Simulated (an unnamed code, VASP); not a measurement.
**Two plane-wave programs on TaS2**

The input INCAR:

```
SYSTEM = TaS2
PREC = Accurate ; ENCUT = 400
EDIFF = 1E-6 ; ISMEAR = 0
SIGMA = 0.1 ; LREAL = .FALSE.
LASPH = .TRUE. ; NELM = 120
ALGO = Normal ; ISIF = 2
LWAVE = .FALSE. ; LCHARG = .FALSE.
LDIPOL = .TRUE. ; IDIPOL = 3
DIPOL = 0.5 0.5 0.399 ; GGA = PE
IVDW = 12 ; NBANDS = 32
GGA_COMPAT = .FALSE. ; NELMDL = -8
```

Contents of KPOINTS:

```
regular mesh
0
G
  12 12 1
  0 0 0
```

The input POSCAR:

```
TaS2
1.0
    3.3435339237      0.0000000000      0.0000000000
   -1.6717669619      2.8955853164      0.0000000000
    0.0000000000      0.0000000000     23.6702361997
S Ta
4 2
Direct
    0.6666666667      0.3333333333      0.1901121713
    0.3333333333      0.6666666667      0.3204496160
    1.2222222222     -0.2222222222      0.4784539539
    0.8888888889      0.1111111111      0.6087913985
    0.0000000000      0.0000000000      0.2552808936
    0.5555555556     -0.5555555556      0.5436226762
```

Input for the unnamed code:

```yaml
crystal:
  lattice:
    - [3.3435339237, 0.0, 0.0]
    - [-1.6717669619, 2.8955853164, 0.0]
    - [0.0, 0.0, 23.6702361997]
  atoms:
    - { symbol: S, position: [0.6666666667, 0.3333333333, 0.1901121713] }
    - { symbol: Ta, position: [0.0, 0.0, 0.2552808936] }
    - { symbol: S, position: [0.3333333333, 0.6666666667, 0.320449616] }
    - { symbol: S, position: [1.2222222222, -0.2222222222, 0.4784539539] }
    - { symbol: Ta, position: [0.5555555556, -0.5555555556, 0.5436226762] }
    - { symbol: S, position: [0.8888888889, 0.1111111111, 0.6087913985] }
basis:
  ecutwfc: 420
kpoints:
  mp_grid: { grid: [12, 12, 1] }
hamiltonian:
  xc: pbe
  dispersion: d3bj
scf:
  occupations: { method: gaussian, width: 0.1 }
output:
  forces: true
  eigenvalues: true
efield:
  axis: 3
  dipole_correction: true
  ramp_width: 0.04
```

Alike in both runs: task single point; functional PBE; dispersion D3(BJ); k mesh 12 × 12 × 1; occupations gaussian, width 0.1 eV; no spin polarisation.

```csv
,VASP,unnamed code
version,VASP 6.6.1,unnamed code
potentials or method,"VASP PAW PBE potentials, release 64 (S, Ta_pv)","scalar-relativistic, plane waves, PAW"
plane-wave cutoff (eV),400,420
valence electrons in the cell,46,50
```

|  | VASP | unnamed code | unnamed code less VASP |
| --- | --- | --- | --- |
| gap on the k mesh at the Fermi level (eV) | none | none | - |
| rms of the force components (eV/Å) | 0.027 | 0.026 | -0.0008 |

A gap of «none» marks a metal or a gap that the smearing closes. VASP's potentials hold 46 valence electrons a cell and the unnamed code's 50, so a difference there can come from the potentials and not from the codes.

Neither program's run includes spin-orbit coupling.

Run times:

|  | unnamed code | VASP |
| --- | --- | --- |
| wall time | 10 s | not given |
| run on | 1 thread | 1 core |
| processor | Intel Xeon 6975P-C (Granite Rapids) | Intel Xeon 8259CL |
| launch command | `dft run input.yaml --threads 1 --pin off --max-ram 3072MiB --backend cpu --events-out ev --progress --plain --runs-dir out` | `mpirun -np 1 vasp_std > vasp.out` |

Each time is that of a single run on a shared host, so it is rough. A time includes anything else that the run computed. The unnamed code was a development build.
